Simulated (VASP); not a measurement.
# V2O5 (Pmmn) in VASP: single point with PBEsol

Aim: the single point of V2O5 with PBEsol.

Everything below comes from runs of VASP 6.6.1. Logs are shortened: lines on timing, memory, paths and dates and some standing lists are left out, and cuts for length are marked.

## Step 1: The cell of the first run

The structure is orthorhombic, space group Pmmn (No. 59). Conventional cell: a = 3.537 Å, b = 11.512 Å, c = 4.368 Å, α = 90.00°, β = 90.00°, γ = 90.00°. Within 2.1 Å of V (site symmetry m) lie 5 O at 1.58 to 2.02 Å. O (site symmetry m) has 1 V at 1.58 Å within 2.1 Å. O (site symmetry m) has 3 V at 1.87 to 2.02 Å and 2 O at 2.37 Å within 2.5 Å. Within 2.4 Å of O (site symmetry mm2) lie 2 V at 1.77 Å.

## Step 2: Single point, PBEsol

Contents of INCAR:

```
  PREC = Accurate
  ENCUT = 600
  EDIFF = 1E-6
  ISMEAR = 0
  SIGMA = 0.02
  LREAL = F
  LASPH = T
  NELM = 120
  ALGO = Normal
  ISIF = 2
  LWAVE = F
  LCHARG = F
  GGA = PS
  NBANDS = 69
  GGA_COMPAT = F
```

Contents of KPOINTS:

```
regular mesh
0
Gamma
  8 4 6
```

Contents of POSCAR:

```
V2O5
1.0
    3.5373999158      0.0000000000      0.0000000000
    0.0000000000     11.5121677054      0.0000000000
    0.0000000000      0.0000000000      4.3683823556
V O
4 10
Direct
    0.0000000000      0.8514126570      0.1124651644
    0.0000000000      0.1485873430      0.1124651644
    0.5000000000      0.3514126570      0.8875348356
    0.5000000000      0.6485873430      0.8875348356
    0.0000000000      0.8537281289      0.4736770166
    0.0000000000      0.1462718711      0.4736770166
    0.5000000000      0.3537281289      0.5263229834
    0.5000000000      0.6462718711      0.5263229834
    0.0000000000      0.6815694295      0.9937310391
    0.0000000000      0.3184305705      0.9937310391
    0.5000000000      0.1815694295      0.0062689609
    0.5000000000      0.8184305705      0.0062689609
    0.0000000000      0.0000000000      1.0064692808
    0.5000000000      0.5000000000     -0.0064692808
```

Potentials or basis: VASP PAW PBE potentials, release 64 (V_sv, O).

Run with:

```sh
$ cat potpaw_PBE.64/V_sv/POTCAR potpaw_PBE.64/O/POTCAR > POTCAR
$ mpirun -np 1 vasp_std > vasp.out
```

OUTCAR:

```text
PREC = Accurate
   ENCUT = 600
   EDIFF = 1E-6
   ISMEAR = 0
   LREAL = F
   LASPH = T
   NELM = 120
   ISIF = 2
   GGA = PS

 ion  position               nearest neighbor table
   1  0.000  0.851  0.112-   5 1.58  13 1.77  12 1.87  12 1.87   9 2.02
   2  0.000  0.149  0.112-   6 1.58  13 1.77  11 1.87  11 1.87  10 2.02
   3  0.500  0.351  0.888-   7 1.58  14 1.77  10 1.87  10 1.87  11 2.02
   4  0.500  0.649  0.888-   8 1.58  14 1.77   9 1.87   9 1.87  12 2.02
   5  0.000  0.854  0.474-   1 1.58
   6  0.000  0.146  0.474-   2 1.58
   7  0.500  0.354  0.526-   3 1.58
   8  0.500  0.646  0.526-   4 1.58
   9  0.000  0.682  0.994-   4 1.87   4 1.87   1 2.02
  10  0.000  0.318  0.994-   3 1.87   3 1.87   2 2.02
  11  0.500  0.182  0.006-   2 1.87   2 1.87   3 2.02
  12  0.500  0.818  0.006-   1 1.87   1 1.87   4 2.02
  13  0.000  0.000  0.006-   1 1.77   2 1.77
  14  0.500  0.500  0.994-   3 1.77   4 1.77

  LATTYP: Found a simple orthorhombic cell.
 ALAT       =     3.5373999158
 B/A-ratio  =     1.2349133430
 C/A-ratio  =     3.2544151013

  Lattice vectors:

 A1 = (  -3.5373999158,   0.0000000000,   0.0000000000)
 A2 = (   0.0000000000,   0.0000000000,   4.3683823556)
 A3 = (   0.0000000000,  11.5121677054,   0.0000000000)

Analysis of symmetry for initial positions (statically):
=====================================================================
 Subroutine PRICEL returns:
 Original cell was already a primitive cell.

 Routine SETGRP: Setting up the symmetry group for a
 simple orthorhombic supercell.

 Subroutine GETGRP returns: Found  8 space group operations
 (whereof  4 operations were pure point group operations)
 out of a pool of  8 trial point group operations.

The static configuration has the point symmetry C_2v.
 The point group associated with its full space group is D_2h.

Analysis of symmetry for dynamics (positions and initial velocities):
=====================================================================
 Subroutine PRICEL returns:
 Original cell was already a primitive cell.

 Routine SETGRP: Setting up the symmetry group for a
 simple orthorhombic supercell.

 Subroutine GETGRP returns: Found  8 space group operations
 (whereof  4 operations were pure point group operations)
 out of a pool of  8 trial point group operations.

The dynamic configuration has the point symmetry C_2v.
[... 136 lines left out ...]
   NUPDOWN=      -1.0000    fix difference up-down
   EMIN   =  10.00;   EMAX   =-10.00  energy-range for DOS
   EFERMI =   0.00;   METHOD = LEGACY
   ISMEAR =     0;   SIGMA  =   0.02  broadening in eV -4-tet -1-fermi 0-gaus
   EFERMI_NEDOS =   21; number of points for ismear=-14 and -15
   IALGO  =     38    algorithm
   IMIX   =      4    mixing-type and parameters
     AMIX     =   0.40;   BMIX     =  1.00
     AMIX_MAG =   1.60;   BMIX_MAG =  1.00
  volume/ion in A,a.u.               =      12.71        85.75
  Fermi-wavevector in a.u.,A,eV,Ry     =   1.403116  2.651505 26.786254  1.968734
  Thomas-Fermi vector in A             =   2.525810
   LORBIT       =      0    0 simple, 1 ext, 2 COOP (PROOUT), +10 PAW based schemes
   GGA     = PS    functional components
   LHFCALC =     F    Hartree Fock is set to
   AEXX    =    0.0000 exact exchange contribution
   IVDW    =     0    specifies the selected vdW correction
   LEPSILON=     F    determine dielectric tensor
   LRPA    =     F    only Hartree local field effects (RPA)
 non-spin polarized calculation
 Gauss-broadening in eV      SIGMA  =   0.02
  energy-cutoff  :      600.00
  volume of cell :      177.89
 maximum number of plane-waves:      5984
   NGX = 15   NGY = 45   NGZ = 17

 number of electron     112.0000008 magnetization

 Free energy of the ion-electron system (eV)
  ---------------------------------------------------
  ext. energy  EPLUGINS =         0.00000000
  ---------------------------------------------------
  free energy    TOTEN  =      -122.73147715 eV

  energy without entropy =     -122.73147715  energy(sigma->0) =     -122.73147715

 E-fermi :   1.0521     XC(G=0): -10.0044

 val. band max:        0.8128777972   @ k =   0.5000   0.0000   0.5000
 cond. band min:       2.6157295988   @ k =   0.0000   0.0000   0.0000
 fundamental gap:      1.8028518016
 Fermi energy:         1.0520946128

 k-point     1 :       0.0000    0.0000    0.0000
  band No.  band energies     occupation
      1     -62.8969      2.00000
      2     -62.8948      2.00000
      3     -62.8837      2.00000
      4     -62.8815      2.00000
      5     -37.0662      2.00000
      6     -37.0636      2.00000
[... 1693 lines left out ...]
     67       5.0009      0.00000
     68       5.0919      0.00000

 [... further k-points ...]

 [bands above 68 left out]

------------------------ aborting loop because EDIFF is reached ----------------------------------------

  FORCE on cell =-STRESS in cart. coord.  units (eV):
  Direction    XX          YY          ZZ          XY          YZ          ZX
  --------------------------------------------------------------------------------------
  -------------------------------------------------------------------------------------
  Total        0.2879462      0.3917689      2.8024139      0.0000000      0.0000000      0.0000000
  in kB        2.5933432      3.5284064     25.2395121      0.0000000      0.0000000      0.0000000
  external PRESSURE =      10.4537539 kB  Pullay stress =       0.0000000 kB

 VOLUME and BASIS-vectors are now :
 -----------------------------------------------------------------------------
  energy-cutoff  :      600.00
  volume of cell :      177.89
      direct lattice vectors                 reciprocal lattice vectors
     3.537399916  0.000000000  0.000000000     0.282693510  0.000000000  0.000000000
     0.000000000 11.512167705  0.000000000     0.000000000  0.086864614  0.000000000
     0.000000000  0.000000000  4.368382356     0.000000000  0.000000000  0.228917690

 POSITION                                       TOTAL-FORCE (eV/Angst)
 -----------------------------------------------------------------------------------
      0.00000      9.80161      0.49129        -0.000000     -0.039302     -0.490366
      0.00000      1.71056      0.49129        -0.000000      0.039302     -0.490366
      1.76870      4.04552      3.87709         0.000000     -0.039302      0.490366
      1.76870      7.46665      3.87709        -0.000000      0.039302      0.490366
      0.00000      9.82826      2.06920        -0.000000      0.008255      0.515313
      0.00000      1.68391      2.06920        -0.000000     -0.008255      0.515313
      1.76870      4.07218      2.29918         0.000000      0.008255     -0.515313
      1.76870      7.43999      2.29918        -0.000000     -0.008255     -0.515313
      0.00000      7.84634      4.34100         0.000000     -0.010843      0.004042
      0.00000      3.66583      4.34100         0.000000      0.010843      0.004042
      1.76870      2.09026      0.02739        -0.000000     -0.010843     -0.004042
      1.76870      9.42191      0.02739        -0.000000      0.010843     -0.004042
      0.00000      0.00000      0.02826        -0.000000      0.000000     -0.014844
      1.76870      5.75608      4.34012        -0.000000      0.000000      0.014844
 -----------------------------------------------------------------------------------
    total drift:                                0.000000      0.000000      0.000000

  FREE ENERGIE OF THE ION-ELECTRON SYSTEM (eV)
  ---------------------------------------------------
  free  energy   TOTEN  =      -122.7314771456 eV

  energy  without entropy=     -122.7314771456  energy(sigma->0) =     -122.73147715
```

Run time: 9.9 min. Hardware: 1 thread of AMD EPYC 9R45 (Zen 5), shared host; peak memory 0.68 GiB.

What came out:

| Quantity | Value |
| --- | --- |
| Free energy | -122.7315 eV |
| Pressure | 1.0 GPa |
| Largest force | 0.515 eV/Å |
| Band gap on the k mesh | 1.80 eV (least direct gap 2.06 eV) |

Forces in eV/Å, atoms in the order of the input:
```
V    0.000 -0.039 -0.490
V    0.000  0.039 -0.490
V    0.000 -0.039  0.490
V    0.000  0.039  0.490
O    0.000  0.008  0.515
O    0.000 -0.008  0.515
O    0.000  0.008 -0.515
O    0.000 -0.008 -0.515
O    0.000 -0.011  0.004
O    0.000  0.011  0.004
O    0.000 -0.011 -0.004
O    0.000  0.011 -0.004
O    0.000  0.000 -0.015
O    0.000  0.000  0.015
```

Stress tensor (GPa, compression positive):
```
0.26 0.00 0.00
0.00 0.35 0.00
0.00 0.00 2.52
```

Caveat: the PAW data sets were made with another functional, which shifts forces and pressure a little.
